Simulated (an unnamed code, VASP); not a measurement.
Two plane-wave programs on ZrO2

INCAR

```
SYSTEM = ZrO2
PREC     = Accurate       ! precision mode
ENCUT    = 600            ! plane-wave cutoff, eV
EDIFF    = 1E-6           ! SCF threshold, eV
ISMEAR   = 0              ! smearing method
SIGMA    = 0.05           ! smearing width, eV
LREAL    = .FALSE.        ! projectors in reciprocal space
LASPH    = .TRUE.         ! aspherical terms in the spheres
NELM     = 120            ! most SCF steps
ALGO     = Normal         ! electronic algorithm
ISIF     = 2              ! what is computed and relaxed
LWAVE    = .FALSE.        ! write WAVECAR
LCHARG   = .FALSE.        ! write CHGCAR
GGA      = PE             ! functional
NBANDS   = 60             ! bands
GGA_COMPAT= .FALSE.
```

File KPOINTS:

```
Automatic mesh
0
G
  4 4 4
  0 0 0
```

Contents of POSCAR:

```
ZrO2
1.0
    5.3238072212      0.0000000000      0.0000000000
    0.0000000000      5.0978980562      0.0000000000
    0.0000000000      0.0000000000      5.1278543181
Zr O
4 8
Direct
    0.9693716498      0.7342334134      0.7501261717
    0.0306283502      0.2657665866      0.2501261717
    0.4693716498      0.2657665866      0.7501261717
    0.5306283502      0.7342334134      0.2501261717
    0.6354838248      0.9349092086      0.8953258825
    0.3645161752      0.0650907914      0.3953258825
    0.1354838248      0.0650907914      0.8953258825
    0.8645161752      0.9349092086      0.3953258825
    0.7739610791      0.4653604344      0.9985479458
    0.2260389209      0.5346395656      0.4985479458
    0.2739610791      0.5346395656      0.9985479458
    0.7260389209      0.4653604344      0.4985479458
```

Input for the unnamed code:

```yaml
crystal:
  lattice:
    - [5.3238072212, 0.0, 0.0]
    - [0.0, 5.0978980562, 0.0]
    - [0.0, 0.0, 5.1278543181]
  atoms:
    - { symbol: Zr, position: [0.9693716498, 0.7342334134, 0.7501261717] }
    - { symbol: Zr, position: [0.0306283502, 0.2657665866, 0.2501261717] }
    - { symbol: Zr, position: [0.4693716498, 0.2657665866, 0.7501261717] }
    - { symbol: Zr, position: [0.5306283502, 0.7342334134, 0.2501261717] }
    - { symbol: O, position: [0.6354838248, 0.9349092086, 0.8953258825] }
    - { symbol: O, position: [0.3645161752, 0.0650907914, 0.3953258825] }
    - { symbol: O, position: [0.1354838248, 0.0650907914, 0.8953258825] }
    - { symbol: O, position: [0.8645161752, 0.9349092086, 0.3953258825] }
    - { symbol: O, position: [0.7739610791, 0.4653604344, 0.9985479458] }
    - { symbol: O, position: [0.2260389209, 0.5346395656, 0.4985479458] }
    - { symbol: O, position: [0.2739610791, 0.5346395656, 0.9985479458] }
    - { symbol: O, position: [0.7260389209, 0.4653604344, 0.4985479458] }
basis:
  ecutwfc: 420
kpoints:
  mp_grid: { grid: [4, 4, 4] }
hamiltonian:
  xc: pbe
scf:
  occupations: { method: gaussian, width: 0.05 }
output:
  forces: true
  stress: true
  eigenvalues: true
```

Alike in both runs: task single point; functional PBE; k mesh 4 × 4 × 4; occupations gaussian, width 0.05 eV; no spin polarisation.

|  | VASP | unnamed code |
| --- | --- | --- |
| version | VASP 6.6.1 | unnamed code |
| potentials or method | VASP PAW PBE potentials, release 64 (Zr_sv, O) | scalar-relativistic, plane waves, PAW |
| plane-wave cutoff (eV) | 600 | 420 |
| valence electrons in the cell | 96 | 96 |

VASP gave:

* gap on the k mesh at the Fermi level (eV): 3.85
* least direct gap on the mesh (eV): 3.99
* pressure (GPa): 0.1
* traceless stress, the component that is largest in VASP (GPa): 0.06
* rms of the force components (eV/Å): 0.007

Question: Which values does the unnamed code return?

Answer: gap on the k mesh at the Fermi level (eV): 3.86; least direct gap on the mesh (eV): 3.99; pressure (GPa): 0.0; traceless stress, the component that is largest in VASP (GPa): 0.01; rms of the force components (eV/Å): 0.001.

Atom by atom the forces differ by 0.007 eV/Å (rms over components). With one functional, cell and mesh, what is left measures potentials, basis and numerics.

How long it took:

- unnamed code: 9.3 s of wall time on 2 threads of an Intel Xeon Platinum 8259CL (Skylake/Cascade Lake), started by `dft run input.yaml --threads 2 --pin off --max-ram 5120MiB --backend cpu --events-out ev --progress --plain --runs-dir out`.

Each time is that of a single run on a shared host, so it is rough. A run may also have computed things that aren't shown. The unnamed code was a development build. These times show the scale of the cost.
